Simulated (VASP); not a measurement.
# N (P2_13) in VASP: notebook

The runs below take N through single point, with LDA.

Everything below comes from runs of VASP 6.6.1. Logs are shortened: lines on timing, memory, paths and dates and some standing lists are left out, and cuts for length are marked.

## 1. The cell of the first run

The structure is cubic, space group P2_13 (No. 198). Conventional cell: a = 5.703 Å, b = 5.703 Å, c = 5.703 Å, α = 90.00°, β = 90.00°, γ = 90.00°. N (site symmetry 3) has 12 N at 3.86 to 4.23 Å within 5.1 Å.

## 2. Single point, LDA

INCAR reads:

```
SYSTEM = N
PREC     = Accurate       ! precision mode
ENCUT    = 600            ! plane-wave cutoff, eV
EDIFF    = 1E-6           ! SCF threshold, eV
ISMEAR   = -1             ! smearing method
SIGMA    = 0.1            ! smearing width, eV
LREAL    = .FALSE.        ! projectors in reciprocal space
LASPH    = .TRUE.         ! aspherical terms in the spheres
NELM     = 120            ! most SCF steps
ALGO     = Normal         ! electronic algorithm
ISIF     = 2              ! what is computed and relaxed
LWAVE    = .FALSE.        ! write WAVECAR
LCHARG   = .FALSE.        ! write CHGCAR
GGA      = CA             ! functional
NBANDS   = 18             ! bands
GGA_COMPAT= .FALSE.
```

KPOINTS reads:

```
regular mesh
0
G
  4 4 4
  0 0 0
```

POSCAR reads:

```
N
1.0
    5.7033396110      0.0000000000      0.0000000000
    0.0000000000      5.7033396110      0.0000000000
    0.0000000000      0.0000000000      5.7033396110
N
4
Direct
    0.4767903600      0.9767903600      0.5232096400
    0.9767903600      0.5232096400      0.4767903600
    0.0232096400      0.0232096400      0.0232096400
    0.5232096400      0.4767903600      0.9767903600
```

Potentials or basis: VASP PAW LDA potentials, release 64 (N).

Command:

```console
$ cat potpaw_LDA.64/N/POTCAR > POTCAR
$ mpirun -np 1 vasp_std > vasp.out
```

OUTCAR:

```text
SYSTEM = N
   PREC = Accurate
   ENCUT = 600
   EDIFF = 1E-6
   ISMEAR = -1
   LREAL = .FALSE.
   LASPH = .TRUE.
   NELM = 120
   ISIF = 2
   GGA = CA

 ion  position               nearest neighbor table
   1  0.477  0.977  0.523-
   2  0.977  0.523  0.477-
   3  0.023  0.023  0.023-
   4  0.523  0.477  0.977-

  LATTYP: Found a simple cubic cell.
 ALAT       =     5.7033396110

  Lattice vectors:

 A1 = (   5.7033396110,   0.0000000000,   0.0000000000)
 A2 = (   0.0000000000,   5.7033396110,   0.0000000000)
 A3 = (   0.0000000000,   0.0000000000,   5.7033396110)

Analysis of symmetry for initial positions (statically):
=====================================================================
 Subroutine PRICEL returns:
 Original cell was already a primitive cell.

 Routine SETGRP: Setting up the symmetry group for a
 simple cubic supercell.

 Subroutine GETGRP returns: Found 12 space group operations
 (whereof  3 operations were pure point group operations)
 out of a pool of 48 trial point group operations.

The static configuration has the point symmetry C_3 .
 The point group associated with its full space group is T   .

Analysis of symmetry for dynamics (positions and initial velocities):
=====================================================================
 Subroutine PRICEL returns:
 Original cell was already a primitive cell.

 Routine SETGRP: Setting up the symmetry group for a
 simple cubic supercell.

 Subroutine GETGRP returns: Found 12 space group operations
 (whereof  3 operations were pure point group operations)
 out of a pool of 48 trial point group operations.

The dynamic configuration has the point symmetry C_3 .
 The point group associated with its full space group is T   .

 Subroutine INISYM returns: Found 12 space group operations
 (whereof  3 operations are pure point group operations),
 and found     1 'primitive' translations

----------------------------------------------------------------------------------------

                                     Primitive cell

  volume of cell :     185.5187

  direct lattice vectors                    reciprocal lattice vectors
     5.703339611  0.000000000  0.000000000     0.175335868  0.000000000  0.000000000
     0.000000000  5.703339611  0.000000000     0.000000000  0.175335868  0.000000000
     0.000000000  0.000000000  5.703339611     0.000000000  0.000000000  0.175335868

  length of vectors
     5.703339611  5.703339611  5.703339611     0.175335868  0.175335868  0.175335868

  position of ions in fractional coordinates (direct lattice)
     0.476790360  0.976790360  0.523209640
     0.976790360  0.523209640  0.476790360
     0.023209640  0.023209640  0.023209640
     0.523209640  0.476790360  0.976790360

  ion indices of the primitive-cell ions
   primitive index   ion index
                 1           1
                 2           2
                 3           3
                 4           4

----------------------------------------------------------------------------------------

 KPOINTS: regular mesh

Automatic generation of k-mesh.
 Grid dimensions read from file:
 generate k-points for:    4    4    4

 Generating k-lattice:

  Cartesian coordinates                     Fractional coordinates (reciprocal lattice)
     0.043833967  0.000000000  0.000000000     0.250000000  0.000000000  0.000000000
     0.000000000  0.043833967  0.000000000     0.000000000  0.250000000  0.000000000
     0.000000000  0.000000000  0.043833967     0.000000000  0.000000000  0.250000000

  Length of vectors
     0.043833967  0.043833967  0.043833967

  Shift w.r.t. Gamma in fractional coordinates (k-lattice)
     0.000000000  0.000000000  0.000000000

 Subroutine IBZKPT returns following result:
 ===========================================

 Found     11 irreducible k-points:

 Following reciprocal coordinates:
            Coordinates               Weight
  0.000000  0.000000  0.000000      1.000000
  0.250000  0.000000  0.000000      6.000000
  0.500000  0.000000  0.000000      3.000000
  0.250000  0.250000  0.000000     12.000000
  0.500000  0.250000  0.000000      6.000000
 -0.250000  0.500000  0.000000      6.000000
  0.500000  0.500000  0.000000      3.000000
  0.250000  0.250000  0.250000      8.000000
  0.500000  0.250000  0.250000     12.000000
  0.500000  0.500000  0.250000      6.000000
  0.500000  0.500000  0.500000      1.000000
   k-points           NKPTS =     11   k-points in BZ     NKDIM =     11   number of bands    NBANDS=     18
   number of dos      NEDOS =    301   number of ions     NIONS =      4
   total plane-waves  NPLWV = 110592
   dimension x,y,z NGX =    48 NGY =   48 NGZ =   48
   dimension x,y,z NGXF=    96 NGYF=   96 NGZF=   96
   ions per type =               4
   NGX,Y,Z   is equivalent  to a cutoff of  13.99, 13.99, 13.99 a.u.
   NGXF,Y,Z  is equivalent  to a cutoff of  27.98, 27.98, 27.98 a.u.
 SYSTEM =  N
   PREC   = accura    normal or accurate (medium, high low for compatibility)
   ISTART =      0    job   : 0-new  1-cont  2-samecut
   ICHARG =      2    charge: 1-file 2-atom 10-const
   ISPIN  =      1    spin polarized calculation?
   LNONCOLLINEAR =      F non collinear calculations
   LSORBIT =      F    spin-orbit coupling
   LASPH  =      T    aspherical Exc in radial PAW
   ENCUT  =  600.0 eV  44.10 Ry    6.64 a.u.  11.39 11.39 11.39*2*pi/ulx,y,z
   NELM   =    120;   NELMIN=  2; NELMDL= -5     # of ELM steps
   EDIFF  = 0.1E-05   stopping-criterion for ELM
   LREAL  =      F    real-space projection
   EDIFFG = 0.1E-04   stopping-criterion for IOM
   NSW    =      0    number of steps for IOM
   IBRION =     -1    ionic relax: 0-MD 1-quasi-New 2-CG
   NFREE  =      0    steps in history (QN), initial steepest desc. (CG)
   ISIF   =      2    stress and relaxation
   ISYM   =      2    0-nonsym 1-usesym 2-fastsym
   POTIM  = 0.5000    time-step for ionic-motion
   TEBEG  =    0.0;   TEEND  =   0.0 temperature during run
   PSTRESS=    0.0 pullay stress
   NELECT =      20.0000    total number of electrons
   NUPDOWN=      -1.0000    fix difference up-down
   EMIN   =  10.00;   EMAX   =-10.00  energy-range for DOS
   EFERMI =   0.00;   METHOD = LEGACY
   ISMEAR =    -1;   SIGMA  =   0.10  broadening in eV -4-tet -1-fermi 0-gaus
   EFERMI_NEDOS =   21; number of points for ismear=-14 and -15
   IALGO  =     38    algorithm
   IMIX   =      4    mixing-type and parameters
     AMIX     =   0.40;   BMIX     =  1.00
     AMIX_MAG =   1.60;   BMIX_MAG =  1.00
  volume/ion in A,a.u.               =      46.38       312.99
  Fermi-wavevector in a.u.,A,eV,Ry     =   0.779152  1.472384  8.259798  0.607078
  Thomas-Fermi vector in A             =   1.882197
   LORBIT       =      0    0 simple, 1 ext, 2 COOP (PROOUT), +10 PAW based schemes
   GGA     = CA    functional components
   LHFCALC =     F    Hartree Fock is set to
   AEXX    =    0.0000 exact exchange contribution
   IVDW    =     0    specifies the selected vdW correction
   LEPSILON=     F    determine dielectric tensor
   LRPA    =     F    only Hartree local field effects (RPA)
 non-spin polarized calculation
  energy-cutoff  :      600.00
  volume of cell :      185.52
 maximum number of plane-waves:      6217
 NGX is ok and might be reduce to    48

 number of electron      19.9999999 magnetization

 Free energy of the ion-electron system (eV)
  ---------------------------------------------------
  ext. energy  EPLUGINS =         0.00000000
  ---------------------------------------------------
  free energy    TOTEN  =        -3.03187095 eV

  energy without entropy =       -2.08860596  energy(sigma->0) =       -2.56023845

 E-fermi :  -5.7247     XC(G=0):  -5.4356

 val. band max:       -5.7272323021   @ k =   0.2500   0.2500   0.0000
 cond. band min:      -5.7224539685   @ k =   0.2500   0.2500   0.2500
 fundamental gap:      0.0047783337
 Fermi energy:        -5.7247241056

 k-point     1 :       0.0000    0.0000    0.0000
  band No.  band energies     occupation
      1     -17.0753      2.00000
      2     -16.8850      2.00000
      3     -16.8850      2.00000
      4     -16.8850      2.00000
      5      -6.1412      1.96941
      6      -6.1412      1.96941
[... 10 lines left out ...]
     17       0.4337      0.00000
     18       4.0585      0.00000

 k-point     2 :       0.2500    0.0000    0.0000
  band No.  band energies     occupation
      1     -17.0488      2.00000
      2     -16.9188      2.00000
      3     -16.8834      2.00000
      4     -16.8788      2.00000
      5      -6.0899      1.94941
      6      -6.0878      1.94837
[... 10 lines left out ...]
     17       0.8232      0.00000
     18       3.0766      0.00000

 k-point     3 :       0.5000    0.0000    0.0000
  band No.  band energies     occupation
      1     -16.9844      2.00000
      2     -16.9844      2.00000
      3     -16.8802      2.00000
      4     -16.8802      2.00000
      5      -5.9582      1.82347
      6      -5.9582      1.82347
[... 10 lines left out ...]
     17       1.8163      0.00000
     18       1.8163      0.00000

 k-point     4 :       0.2500    0.2500    0.0000
  band No.  band energies     occupation
      1     -17.0260      2.00000
      2     -16.9236      2.00000
      3     -16.8971      2.00000
      4     -16.8822      2.00000
      5      -6.0703      1.93880
      6      -6.0361      1.91488
[... 102 lines left out ...]
      4     -16.9020      2.00000
      5      -6.1231      1.96345
      6      -6.1231      1.96345
[... 10 lines left out ...]
     17       2.3932      0.00000
     18       2.3932      0.00000

 k-point    10 :       0.5000    0.5000    0.2500
  band No.  band energies     occupation
      1     -16.9448      2.00000
      2     -16.9448      2.00000
      3     -16.9172      2.00000
      4     -16.9172      2.00000
      5      -6.1700      1.97698
      6      -6.1700      1.97698
[... 10 lines left out ...]
     17       3.1018      0.00000
     18       3.1027      0.00000

 k-point    11 :       0.5000    0.5000    0.5000
  band No.  band energies     occupation
      1     -16.9304      2.00000
      2     -16.9304      2.00000
      3     -16.9304      2.00000
      4     -16.9304      2.00000
      5      -6.2283      1.98708
      6      -6.2283      1.98708
[... 10 lines left out ...]
     17       3.6784      0.00000
     18       3.6784      0.00000

------------------------ aborting loop because EDIFF is reached ----------------------------------------

  FORCE on cell =-STRESS in cart. coord.  units (eV):
  Direction    XX          YY          ZZ          XY          YZ          ZX
  --------------------------------------------------------------------------------------
  -------------------------------------------------------------------------------------
  Total       -4.0546286     -4.0546286     -4.0546286     -0.0000000     -0.0000000     -0.0000000
  in kB      -35.0165990    -35.0165990    -35.0165990     -0.0000000     -0.0000000     -0.0000000
  external PRESSURE =     -35.0165990 kB  Pullay stress =       0.0000000 kB

 VOLUME and BASIS-vectors are now :
 -----------------------------------------------------------------------------
  energy-cutoff  :      600.00
  volume of cell :      185.52
      direct lattice vectors                 reciprocal lattice vectors
     5.703339611  0.000000000  0.000000000     0.175335868  0.000000000  0.000000000
     0.000000000  5.703339611  0.000000000     0.000000000  0.175335868  0.000000000
     0.000000000  0.000000000  5.703339611     0.000000000  0.000000000  0.175335868

 POSITION                                       TOTAL-FORCE (eV/Angst)
 -----------------------------------------------------------------------------------
      2.71930      5.57097      2.98404        -0.136704     -0.136704      0.136704
      5.57097      2.98404      2.71930        -0.136704      0.136704     -0.136704
      0.13237      0.13237      0.13237         0.136704      0.136704      0.136704
      2.98404      2.71930      5.57097         0.136704     -0.136704     -0.136704
 -----------------------------------------------------------------------------------
    total drift:                                0.000000      0.000000      0.000000

  FREE ENERGIE OF THE ION-ELECTRON SYSTEM (eV)
  ---------------------------------------------------
  free  energy   TOTEN  =        -3.0318709483 eV

  energy  without entropy=       -2.0886059561  energy(sigma->0) =       -2.56023845
```

Run time: 28 s. Hardware: 1 thread of Intel Xeon 8481C, shared host; peak memory 0.24 GiB.

Results:

```yaml
Free_energy: -3.0319 eV
Pressure: -3.5 GPa
Largest_force: 0.237 eV/Å
Band_gap_on_the_k_mesh: zero (bands 10 and 11 overlap by 0.16 eV)
```

Forces in eV/Å, atoms in the order of the input:
```
N   -0.137 -0.137  0.137
N   -0.137  0.137 -0.137
N    0.137  0.137  0.137
N    0.137 -0.137 -0.137
```

Levels at points of the mesh, in eV from the Fermi level:
```csv
k point,band 7,band 8,band 9,band 10,band 11,band 12,band 13,band 14
"(0.00, 0.00, 0.00)",-0.42,0.03,0.03,0.03,0.05,0.05,0.08,0.28
"(0.50, 0.00, 0.00)",-0.20,-0.20,-0.12,-0.12,0.05,0.05,0.17,0.17
"(0.50, 0.50, 0.00)",-0.27,-0.27,-0.08,-0.08,0.04,0.04,0.20,0.20
"(0.50, 0.50, 0.50)",-0.50,-0.50,0.20,0.20,0.20,0.20,0.21,0.21
```

Caveat: the cell stands under tension; the nearest neighbours stand farther apart than a usual bond.

## 3. Single point, LDA

This run uses another cell than the first one, of 40.51 Å³/atom.

INCAR reads:

```
ALGO = Normal
EDIFF = 1E-6
ENCUT = 600
GGA = CA
GGA_COMPAT = F
ISIF = 2
ISMEAR = -1
LASPH = T
LCHARG = F
LREAL = F
LWAVE = F
NBANDS = 18
NELM = 120
PREC = Accurate
SIGMA = 0.1
```

KPOINTS reads:

```
k-points
0
Gamma
  4 4 4
```

POSCAR reads:

```
N
1.0
    5.4517579555      0.0000000000      0.0000000000
    0.0000000000      5.4517579555      0.0000000000
    0.0000000000      0.0000000000      5.4517579555
N
4
Direct
    0.4767903600      0.9767903600      0.5232096400
    0.9767903600      0.5232096400      0.4767903600
    0.0232096400      0.0232096400      0.0232096400
    0.5232096400      0.4767903600      0.9767903600
```

Potentials or basis: VASP PAW LDA potentials, release 64 (N).

Command:

```console
$ cat potpaw_LDA.64/N/POTCAR > POTCAR
$ mpirun -np 1 vasp_std > vasp.out
```

Wall time 48 s (1 thread of Intel Xeon 8481C, shared host); peak memory 0.23 GiB.

It converged, with:

* Free energy: -3.6524 eV
* Pressure: -5.2 GPa
* Largest force: 0.321 eV/Å
* Band gap on the k mesh: zero (bands 10 and 11 overlap by 0.21 eV)

Forces on the atoms (eV/Å):
```
N   -0.185 -0.185  0.185
N   -0.185  0.185 -0.185
N    0.185  0.185  0.185
N    0.185 -0.185 -0.185
```

Levels at points of the mesh, in eV from the Fermi level:
```csv
k point,band 7,band 8,band 9,band 10,band 11,band 12,band 13,band 14
"(0.00, 0.00, 0.00)",-0.55,0.03,0.03,0.03,0.06,0.06,0.09,0.35
"(0.50, 0.00, 0.00)",-0.27,-0.27,-0.17,-0.17,0.05,0.05,0.21,0.21
"(0.50, 0.50, 0.00)",-0.36,-0.36,-0.12,-0.12,0.04,0.04,0.25,0.25
"(0.50, 0.50, 0.50)",-0.66,-0.66,0.25,0.25,0.25,0.25,0.27,0.27
```

Caveat: the cell stands under tension; the nearest neighbours stand farther apart than a usual bond.

The gap in the log of VASP goes by the Fermi energy; the results here count the filled bands.